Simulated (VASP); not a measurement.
Crystal: As3Ru.

```
As Ru
1.0
     4.41217    0.00000    0.00000
     0.00000    4.41217    0.00000
     0.00000    0.00000    4.41217
As Ru
3 1
Direct
  0.50000 0.50000 0.00000
  0.50000 0.00000 0.50000
  0.00000 0.50000 0.50000
  0.00000 0.00000 0.00000
```

The cell was generated, and may not be a known phase.

```yaml
Program: VASP 6.6.1
Task: relaxation of cell and atoms
Functional: PBE
Potentials_or_basis: VASP PAW PBE potentials, release 64 (As, Ru_pv)
Cutoff: 500 eV
k_mesh: 4 × 4 × 4
Occupations: gaussian, width 0.1 eV
Spin: no spin polarisation
```

At the start: pressure -16.5 GPa; volume 21.47 Å³/atom.

Problem. Where does the relaxation end?

Solution. Over 3 steps the energy falls by 286.1 meV/atom and the volume is 17.05 Å³/atom (-20.6 %); space group Pm-3m (No. 221, to 0.1 Å) before and after.

The path:
| step | energy change (eV) | largest force (eV/Å) | pressure (GPa) | volume (Å³) |
| --- | --- | --- | --- | --- |
| 1 | 0.0000 | 0.0000 | -16.49 | 85.89 |
| 2 | -0.8230 | 0.0000 | 16.57 | 61.24 |
| 3 | -1.1445 | 0.0000 | -0.19 | 68.21 |

Final structure:
```yaml
crystal:
  lattice:
    - [4.08587, 0.00000, 0.00000]
    - [0.00000, 4.08587, 0.00000]
    - [0.00000, 0.00000, 4.08587]
  atoms:
    - { symbol: As, position: [0.50000, 0.50000, 0.00000] }
    - { symbol: As, position: [0.50000, 0.00000, 0.50000] }
    - { symbol: As, position: [0.00000, 0.50000, 0.50000] }
    - { symbol: Ru, position: [0.00000, 0.00000, 0.00000] }
```

Caveat: the volume moved by over 15 % at a fixed basis, so the end points are rough; an odd number of electrons without spin polarisation forces a metal; a magnetic or distorted state may lie lower.

The PBE cell relaxation behind this (4 atoms in its input) took 35 s of wall time on one MPI rank of Intel Xeon 8481C. The command was `mpirun -np 1 vasp_std > vasp.out`. The host was shared, so the time is rough.
